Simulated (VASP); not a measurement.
# WS2 (v_hb.b) in VASP: single point with PBEsol+D3(BJ)

Aim: the single point of WS2 (v_hb.b) with PBEsol+D3(BJ).

All numbers are computed with VASP 6.6.1; they aren't measurements. Logs are shortened: lines on timing, memory, paths and dates and some standing lists are left out, and cuts for length are marked.

## Step 1: The cell of the first run

The cell holds a slab with vacuum, 3 atoms: a = 3.124 Å, b = 3.124 Å, c = 24.460 Å, α = 90.00°, β = 90.00°, γ = 120.00°.

## Step 2: Single point, PBEsol+D3(BJ)

File INCAR:

```
  ALGO = Normal
  DIPOL = 0.5 0.5 0.620
  EDIFF = 1E-6
  ENCUT = 400
  GGA = PS
  GGA_COMPAT = False
  IDIPOL = 3
  ISIF = 2
  ISMEAR = 0
  IVDW = 12
  LASPH = True
  LCHARG = True
  LDIPOL = True
  LELF = True
  LREAL = False
  LVACPOTAV = True
  LVHAR = True
  LWAVE = False
  NBANDS = 20
  NELM = 120
  NELMDL = -8
  PREC = Accurate
  SIGMA = 0.04
```

File KPOINTS:

```
k-points
0
Gamma
  12 12 1
```

File POSCAR:

```
WS2
1.0
    3.1238467834      0.0000000000      0.0000000000
   -1.5619233917      2.7053306720      0.0000000000
    0.0000000000      0.0000000000     24.4600000000
S W
2 1
Direct
    0.0000000000      0.0000000000      0.5559933171
    0.0000000000      0.0000000000      0.6843591941
    0.3333333333      0.6666666667      0.6200642865
```

Potentials or basis: VASP PAW PBE potentials, release 64 (S, W_sv).

Started as:

```console
> cat potpaw_PBE.64/S/POTCAR potpaw_PBE.64/W_sv/POTCAR > POTCAR
> mpirun -np 1 vasp_std > vasp.out
```

OUTCAR:

```text
EDIFF = 1E-6
   ENCUT = 400
   GGA = PS
   ISIF = 2
   ISMEAR = 0
   IVDW = 12
   LASPH = True
   LREAL = False
   NELM = 120
   NELMDL = -8
   PREC = Accurate
 IVDW          = 12

 ion  position               nearest neighbor table
   1  0.000  0.000  0.556-   3 2.39   3 2.39   3 2.39
   2  0.000  0.000  0.684-   3 2.39   3 2.39   3 2.39
   3  0.333  0.667  0.620-   1 2.39   1 2.39   1 2.39   2 2.39   2 2.39   2 2.39

  LATTYP: Found a hexagonal cell.
 ALAT       =     3.1238467834
 C/A-ratio  =     7.8300895326

  Lattice vectors:

 A1 = (   3.1238467834,   0.0000000000,   0.0000000000)
 A2 = (  -1.5619233917,   2.7053306720,   0.0000000000)
 A3 = (   0.0000000000,   0.0000000000,  24.4600000000)

Analysis of symmetry for initial positions (statically):
=====================================================================
 Subroutine PRICEL returns:
 Original cell was already a primitive cell.

 Routine SETGRP: Setting up the symmetry group for a
 hexagonal supercell.

 Subroutine GETGRP returns: Found  6 space group operations
 (whereof  6 operations were pure point group operations)
 out of a pool of 24 trial point group operations.

The static configuration has the point symmetry C_3v.

Analysis of symmetry for dynamics (positions and initial velocities):
=====================================================================
 Subroutine PRICEL returns:
 Original cell was already a primitive cell.

 Routine SETGRP: Setting up the symmetry group for a
 hexagonal supercell.

 Subroutine GETGRP returns: Found  6 space group operations
 (whereof  6 operations were pure point group operations)
 out of a pool of 24 trial point group operations.

The dynamic configuration has the point symmetry C_3v.

 Subroutine INISYM returns: Found  6 space group operations
 (whereof  6 operations are pure point group operations),
 and found     1 'primitive' translations

----------------------------------------------------------------------------------------

                                     Primitive cell

  volume of cell :     206.7124

  direct lattice vectors                    reciprocal lattice vectors
     3.123846783  0.000000000  0.000000000     0.320118133  0.184820290  0.000000000
    -1.561923392  2.705330672  0.000000000     0.000000000  0.369640580  0.000000000
     0.000000000  0.000000000 24.460000000     0.000000000  0.000000000  0.040883074

  length of vectors
     3.123846783  3.123846783 24.460000000     0.369640580  0.369640580  0.040883074

  position of ions in fractional coordinates (direct lattice)
     0.000000000  0.000000000  0.555993317
     0.000000000  0.000000000  0.684359194
     0.333333333  0.666666667  0.620064287

  ion indices of the primitive-cell ions
   primitive index   ion index
                 1           1
                 2           2
                 3           3

----------------------------------------------------------------------------------------

 KPOINTS: k-points

Automatic generation of k-mesh.
 Grid dimensions read from file:
 generate k-points for:   12   12    1

 Generating k-lattice:

  Cartesian coordinates                     Fractional coordinates (reciprocal lattice)
     0.026676511  0.015401691  0.000000000     0.083333333  0.000000000  0.000000000
     0.000000000  0.030803382  0.000000000     0.000000000  0.083333333  0.000000000
     0.000000000  0.000000000  0.040883074     0.000000000  0.000000000  1.000000000

  Length of vectors
     0.030803382  0.030803382  0.040883074

  Shift w.r.t. Gamma in fractional coordinates (k-lattice)
     0.000000000  0.000000000  0.000000000

 Subroutine IBZKPT returns following result:
 ===========================================

 Found     19 irreducible k-points:

 Following reciprocal coordinates:
            Coordinates               Weight
  0.000000  0.000000  0.000000      1.000000
  0.083333  0.000000  0.000000      6.000000
  0.166667  0.000000  0.000000      6.000000
  0.250000  0.000000  0.000000      6.000000
  0.333333  0.000000  0.000000      6.000000
  0.416667  0.000000  0.000000      6.000000
[... 11 lines left out ...]
  0.333333  0.250000  0.000000     12.000000
  0.333333  0.333333  0.000000      2.000000
   k-points           NKPTS =     19   k-points in BZ     NKDIM =     19   number of bands    NBANDS=     20
   number of dos      NEDOS =    301   number of ions     NIONS =      3
   total plane-waves  NPLWV =  64000
   dimension x,y,z NGX =    20 NGY =   20 NGZ =  160
   dimension x,y,z NGXF=    40 NGYF=   40 NGZF=  320
   ions per type =               2   1
   NGX,Y,Z   is equivalent  to a cutoff of  10.64, 10.64, 10.87 a.u.
   NGXF,Y,Z  is equivalent  to a cutoff of  21.29, 21.29, 21.75 a.u.
 SYSTEM =  unknown system
   PREC   = accura    normal or accurate (medium, high low for compatibility)
   ISTART =      0    job   : 0-new  1-cont  2-samecut
   ICHARG =      2    charge: 1-file 2-atom 10-const
   ISPIN  =      1    spin polarized calculation?
   LNONCOLLINEAR =      F non collinear calculations
   LSORBIT =      F    spin-orbit coupling
   LASPH  =      T    aspherical Exc in radial PAW
   ENCUT  =  400.0 eV  29.40 Ry    5.42 a.u.   5.09  5.09 39.89*2*pi/ulx,y,z
   NELM   =    120;   NELMIN=  2; NELMDL= -8     # of ELM steps
   EDIFF  = 0.1E-05   stopping-criterion for ELM
   LREAL  =      F    real-space projection
[... 7 lines left out ...]
   TEBEG  =    0.0;   TEEND  =   0.0 temperature during run
   PSTRESS=    0.0 pullay stress
   NELECT =      26.0000    total number of electrons
   NUPDOWN=      -1.0000    fix difference up-down
   EMIN   =  10.00;   EMAX   =-10.00  energy-range for DOS
   EFERMI =   0.00;   METHOD = LEGACY
   ISMEAR =     0;   SIGMA  =   0.04  broadening in eV -4-tet -1-fermi 0-gaus
   EFERMI_NEDOS =   21; number of points for ismear=-14 and -15
   IALGO  =     38    algorithm
   IMIX   =      4    mixing-type and parameters
     AMIX     =   0.40;   BMIX     =  1.00
     AMIX_MAG =   1.60;   BMIX_MAG =  1.00
  volume/ion in A,a.u.               =      68.90       464.99
  Fermi-wavevector in a.u.,A,eV,Ry     =   0.820245  1.550039  9.154033  0.672802
  Thomas-Fermi vector in A             =   1.931193
   LORBIT       =      0    0 simple, 1 ext, 2 COOP (PROOUT), +10 PAW based schemes
   GGA     = PS    functional components
   LHFCALC =     F    Hartree Fock is set to
   AEXX    =    0.0000 exact exchange contribution
   IVDW    =    12    specifies the selected vdW correction
   LEPSILON=     F    determine dielectric tensor
   LRPA    =     F    only Hartree local field effects (RPA)
 non-spin polarized calculation
 Gauss-broadening in eV      SIGMA  =   0.04
  energy-cutoff  :      400.00
  volume of cell :      206.71
 maximum number of plane-waves:      3779
   NGX = 11   NGY = 11   NGZ = 79

 dipolmoment           0.000000      0.000000      0.000003 electrons x Angstroem

 number of electron      25.9999997 magnetization

 dipolmoment           0.000000      0.000000     -0.000153 electrons x Angstroem

 Free energy of the ion-electron system (eV)
  ---------------------------------------------------
  ext. energy  EPLUGINS =         0.00000000
  ---------------------------------------------------
  free energy    TOTEN  =       -25.24139076 eV

  energy without entropy =      -25.24139076  energy(sigma->0) =      -25.24139076

 E-fermi :  -2.2919     XC(G=0):  -3.2337

 val. band max:       -2.4853425352   @ k =   0.3333   0.3333   0.0000
 cond. band min:      -0.4839292059   @ k =   0.1667   0.1667   0.0000
 fundamental gap:      2.0014133294
 Fermi energy:        -2.2918518968

 k-point     1 :       0.0000    0.0000    0.0000
  band No.  band energies     occupation
      1     -76.3593      2.00000
      2     -40.6577      2.00000
      3     -40.4369      2.00000
      4     -40.4369      2.00000
      5     -17.4639      2.00000
      6     -15.7593      2.00000
[... 12 lines left out ...]
     19       2.9095      0.00000
     20       3.1948      0.00000

 k-point     2 :       0.0833    0.0000    0.0000
  band No.  band energies     occupation
      1     -76.3578      2.00000
      2     -40.6525      2.00000
      3     -40.4651      2.00000
      4     -40.4434      2.00000
      5     -17.3393      2.00000
      6     -15.7129      2.00000
[... 12 lines left out ...]
     19       3.0531      0.00000
     20       3.4704      0.00000

 k-point     3 :       0.1667    0.0000    0.0000
  band No.  band energies     occupation
      1     -76.3537      2.00000
      2     -40.6385      2.00000
      3     -40.5415      2.00000
      4     -40.4611      2.00000
      5     -16.9839      2.00000
      6     -15.5810      2.00000
[... 12 lines left out ...]
     19       3.4707      0.00000
     20       3.9435      0.00000

 k-point     4 :       0.2500    0.0000    0.0000
  band No.  band energies     occupation
      1     -76.3482      2.00000
      2     -40.6444      2.00000
      3     -40.6193      2.00000
      4     -40.4852      2.00000
      5     -16.4535      2.00000
      6     -15.3862      2.00000
[... 12 lines left out ...]
     19       4.1138      0.00000
     20       4.6019      0.00000

 k-point     5 :       0.3333    0.0000    0.0000
  band No.  band energies     occupation
      1     -76.3427      2.00000
      2     -40.7456      2.00000
      3     -40.6000      2.00000
      4     -40.5092      2.00000
      5     -15.8479      2.00000
      6     -15.1706      2.00000
[... 12 lines left out ...]
     19       4.7680      0.00000
     20       4.9880      0.00000
[... 238 lines left out ...]
      6     -14.8371      2.00000
[... 12 lines left out ...]
     19       6.2684      0.00000
     20       6.8974      0.00000

 k-point    17 :       0.2500    0.2500    0.0000
  band No.  band energies     occupation
      1     -76.3371      2.00000
      2     -40.7701      2.00000
      3     -40.6112      2.00000
      4     -40.5806      2.00000
      5     -15.1516      2.00000
      6     -14.8962      2.00000
[... 12 lines left out ...]
     19       5.6634      0.00000
     20       6.0917      0.00000

 k-point    18 :       0.3333    0.2500    0.0000
  band No.  band energies     occupation
      1     -76.3351      2.00000
      2     -40.7748      2.00000
      3     -40.6523      2.00000
      4     -40.5736      2.00000
      5     -14.8606      2.00000
      6     -14.7813      2.00000
[... 12 lines left out ...]
     19       5.3964      0.00000
     20       6.7248      0.00000

 k-point    19 :       0.3333    0.3333    0.0000
  band No.  band energies     occupation
      1     -76.3343      2.00000
      2     -40.7421      2.00000
      3     -40.7022      2.00000
      4     -40.5710      2.00000
      5     -14.7559      2.00000
      6     -14.7305      2.00000
[... 12 lines left out ...]
     19       4.7816      0.00000
     20       6.9015      0.00000

------------------------ aborting loop because EDIFF is reached ----------------------------------------

 Edisp (eV)   -0.75705

 E8    (eV) :    -0.5102

  FORCE on cell =-STRESS in cart. coord.  units (eV):
  Direction    XX          YY          ZZ          XY          YZ          ZX
  --------------------------------------------------------------------------------------
  -------------------------------------------------------------------------------------
  Total       0.09460     0.09460     0.20435    -0.00000     0.00000     0.00000
  in kB       0.73326     0.73326     1.58384    -0.00000     0.00000     0.00000
  external pressure =        1.02 kB  Pullay stress =        0.00 kB

 VOLUME and BASIS-vectors are now :
 -----------------------------------------------------------------------------
  energy-cutoff  :      400.00
  volume of cell :      206.71
      direct lattice vectors                 reciprocal lattice vectors
     3.123846783  0.000000000  0.000000000     0.320118133  0.184820290  0.000000000
    -1.561923392  2.705330672  0.000000000     0.000000000  0.369640580  0.000000000
     0.000000000  0.000000000 24.460000000     0.000000000  0.000000000  0.040883074

 POSITION                                       TOTAL-FORCE (eV/Angst)
 -----------------------------------------------------------------------------------
      0.00000      0.00000     13.59960         0.000000     -0.000000     -0.121570
      0.00000      0.00000     16.73943         0.000000     -0.000000      0.027158
     -0.00000      1.80355     15.16677        -0.000000      0.000000      0.094411
 -----------------------------------------------------------------------------------
    total drift:                                0.000001     -0.000000      0.000047

  FREE ENERGIE OF THE ION-ELECTRON SYSTEM (eV)
  ---------------------------------------------------
  free  energy   TOTEN  =       -25.9984441422 eV

  energy  without entropy=      -25.9984441422  energy(sigma->0) =      -25.99844414

 vacuum level on the upper side and lower side of the slab         3.196         3.199
```

Wall time 34 s (1 thread of Intel Xeon 6975P-C (Granite Rapids), shared host); peak memory 0.25 GiB.

What came out:

```
Free energy                : -25.9984 eV
Largest force              : 0.122 eV/Å
Band gap on the k mesh     : 2.00 eV, indirect (least direct gap 2.03 eV)
Dispersion energy per atom : -0.252 eV
```

Forces on the atoms (eV/Å):
```
S    0.000  0.000 -0.122
S    0.000  0.000  0.027
W    0.000  0.000  0.094
```

Levels at points of the mesh, in eV from the valence-band top:
```
           k point  band 10  band 11  band 12  band 13  band 14  band 15  band 16  band 17
(0.00, 0.00, 0.00)    -2.27    -1.53    -1.53    -0.21     3.05     3.05     3.21     3.21
(0.50, 0.00, 0.00)    -3.44    -2.25    -1.14    -0.99     3.11     3.49     4.11     4.91
```

Caveat: the PAW data sets were made with another functional, which shifts forces and pressure a little; spin-orbit coupling is left out, which moves the levels of the heavy elements.
